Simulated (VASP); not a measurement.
# Te (Pm-3m) in VASP: a series of runs, part 2 of 2

VASP 6.6.1. The steps go on from the part before.

## 3. Electric field gradients, PBE (34.74 Å³/atom)

This run uses another cell than the first one, of 34.74 Å³/atom.

File INCAR:

```
SYSTEM = Te
ALGO = Normal ; EDIFF = 1E-8
ENCUT = 400 ; GGA = PE
GGA_COMPAT = .FALSE. ; ISIF = 2
ISMEAR = -1 ; LASPH = .TRUE.
LCHARG = .FALSE. ; LEFG = .TRUE.
LREAL = .FALSE. ; LWAVE = .FALSE.
NBANDS = 9 ; NELM = 120
PREC = Accurate ; SIGMA = 0.03
```

File KPOINTS:

```
k-points
0
G
  11 11 11
  0 0 0
```

File POSCAR:

```
Te
1.0
    3.2628070856      0.0000000000      0.0000000000
    0.0000000000      3.2628070856      0.0000000000
    0.0000000000      0.0000000000      3.2628070856
Te
1
Direct
    0.0000000000      0.0000000000      0.0000000000
```

Potentials or basis: VASP PAW PBE potentials, release 64 (Te).

On the command line:

```bash
> cat potpaw_PBE.64/Te/POTCAR > POTCAR
> mpirun -np 1 vasp_std > vasp.out
```

OUTCAR:

```text
SYSTEM = Te
   EDIFF = 1E-8
   ENCUT = 400
   GGA = PE
   ISIF = 2
   ISMEAR = -1
   LASPH = .TRUE.
   LREAL = .FALSE.
   NELM = 120
   PREC = Accurate

 ion  position               nearest neighbor table
   1  0.000  0.000  0.000-

  LATTYP: Found a simple cubic cell.
 ALAT       =     3.2628070856

  Lattice vectors:

 A1 = (   3.2628070856,   0.0000000000,   0.0000000000)
 A2 = (   0.0000000000,   3.2628070856,   0.0000000000)
 A3 = (   0.0000000000,   0.0000000000,   3.2628070856)

Analysis of symmetry for initial positions (statically):
=====================================================================
 Subroutine PRICEL returns:
 Original cell was already a primitive cell.

 Routine SETGRP: Setting up the symmetry group for a
 simple cubic supercell.

 Subroutine GETGRP returns: Found 48 space group operations
 (whereof 48 operations were pure point group operations)
 out of a pool of 48 trial point group operations.

[... 466 lines left out ...]

 VOLUME and BASIS-vectors are now :
 -----------------------------------------------------------------------------
  energy-cutoff  :      400.00
  volume of cell :       34.74
      direct lattice vectors                 reciprocal lattice vectors
     3.262807086  0.000000000  0.000000000     0.306484562  0.000000000  0.000000000
     0.000000000  3.262807086  0.000000000     0.000000000  0.306484562  0.000000000
     0.000000000  0.000000000  3.262807086     0.000000000  0.000000000  0.306484562

 POSITION                                       TOTAL-FORCE (eV/Angst)
 -----------------------------------------------------------------------------------
      0.00000      0.00000      0.00000         0.000000      0.000000      0.000000
 -----------------------------------------------------------------------------------
    total drift:                                0.000000      0.000000     -0.000000

  FREE ENERGIE OF THE ION-ELECTRON SYSTEM (eV)
  ---------------------------------------------------
  free  energy   TOTEN  =        -3.0862836879 eV

  energy  without entropy=       -3.0847307253  energy(sigma->0) =       -3.08550721

 Electric field gradients (V/A^2)
---------------------------------------------------------------------
 ion       V_xx      V_yy      V_zz      V_xy      V_xz      V_yz
---------------------------------------------------------------------
   1       0.000     0.000    -0.000    -0.000     0.000    -0.000
---------------------------------------------------------------------

 Electric field gradients after diagonalization (V/A^2)
 (convention: |V_zz| > |V_xx| > |V_yy|)
----------------------------------------------------------------------
 ion       V_xx      V_yy      V_zz     asymmetry (V_yy - V_xx)/ V_zz
----------------------------------------------------------------------
   1       0.000     0.000    -0.000       0.294
----------------------------------------------------------------------

           NMR quadrupolar parameters

 Cq : quadrupolar parameter    Cq=e*Q*V_zz/h
 eta: asymmetry parameters     (V_yy - V_xx)/ V_zz
 Q  : nuclear electric quadrupole moment in mb (millibarn)
----------------------------------------------------------------------
 ion       Cq(MHz)       eta       Q (mb)
----------------------------------------------------------------------
   1      -0.000       0.294       1.000
----------------------------------------------------------------------
```

OSZICAR:

```text
N       E                     dE             d eps       ncg     rms          rms(c)
DAV:   1     0.746296229789E+01    0.74630E+01   -0.18956E+03  1008   0.393E+02
DAV:   2    -0.284234145141E+01   -0.10305E+02   -0.99847E+01  1334   0.578E+01
DAV:   3    -0.307942239221E+01   -0.23708E+00   -0.23695E+00  1225   0.897E+00
DAV:   4    -0.308131239409E+01   -0.18900E-02   -0.18899E-02  1469   0.978E-01
DAV:   5    -0.308132925989E+01   -0.16866E-04   -0.16865E-04  1303   0.678E-02    0.643E+00
DAV:   6    -0.308408472626E+01   -0.27555E-02   -0.15681E-03  1212   0.230E-01    0.395E+00
DAV:   7    -0.308625489515E+01   -0.21702E-02   -0.36170E-03  1076   0.347E-01    0.131E-01
DAV:   8    -0.308628027148E+01   -0.25376E-04   -0.11254E-04  1188   0.618E-02    0.264E-02
DAV:   9    -0.308628329457E+01   -0.30231E-05   -0.72314E-06  1259   0.154E-02    0.122E-02
DAV:  10    -0.308628337244E+01   -0.77867E-07   -0.50853E-07  1215   0.369E-03    0.317E-03
DAV:  11    -0.308628355963E+01   -0.18719E-06   -0.90573E-07  1075   0.477E-03    0.120E-03
DAV:  12    -0.308628370574E+01   -0.14611E-06   -0.17463E-08  1285   0.774E-04    0.141E-03
DAV:  13    -0.308628368393E+01    0.21808E-07   -0.60990E-09  1041   0.398E-04    0.360E-05
DAV:  14    -0.308628368787E+01   -0.39391E-08   -0.76176E-11   583   0.577E-05
   1 F= -.30862837E+01 E0= -.30855072E+01  d E =-.155296E-02
```

stdout:

```text
POSCAR found type information on POSCAR Te
 POSCAR found :  1 types and       1 ions
 scaLAPACK will be used
 LDA part: xc-table for (Slater+PW92), standard interpolation
 POSCAR, INCAR and KPOINTS ok, starting setup
 FFT: planning ... GRIDC
 FFT: planning ... GRID_SOFT
 FFT: planning ... GRID
 WAVECAR not read
 entering main loop
ion   1
```

Run time: 15 s. Hardware: 1 thread of Intel Xeon 8259CL, shared host; peak memory 0.11 GiB.

What came out:

```
Free energy                             : -3.0863 eV
Pressure                                : -2.6 GPa
Band gap on the k mesh                  : zero (bands 3 and 4 overlap by 4.99 eV)
Largest electric field gradient by atom : under 0.05 V/Å² on every atom
```

Levels at points of the mesh, in eV from the Fermi level:
```tsv
k point	band 1	band 2	band 3	band 4	band 5	band 6	band 7	band 8
(0.00, 0.00, 0.00)	-13.12	1.16	1.16	1.16	6.16	6.16	6.31	17.04
```

Caveat: spin-orbit coupling is left out, which moves the levels of the heavy elements.
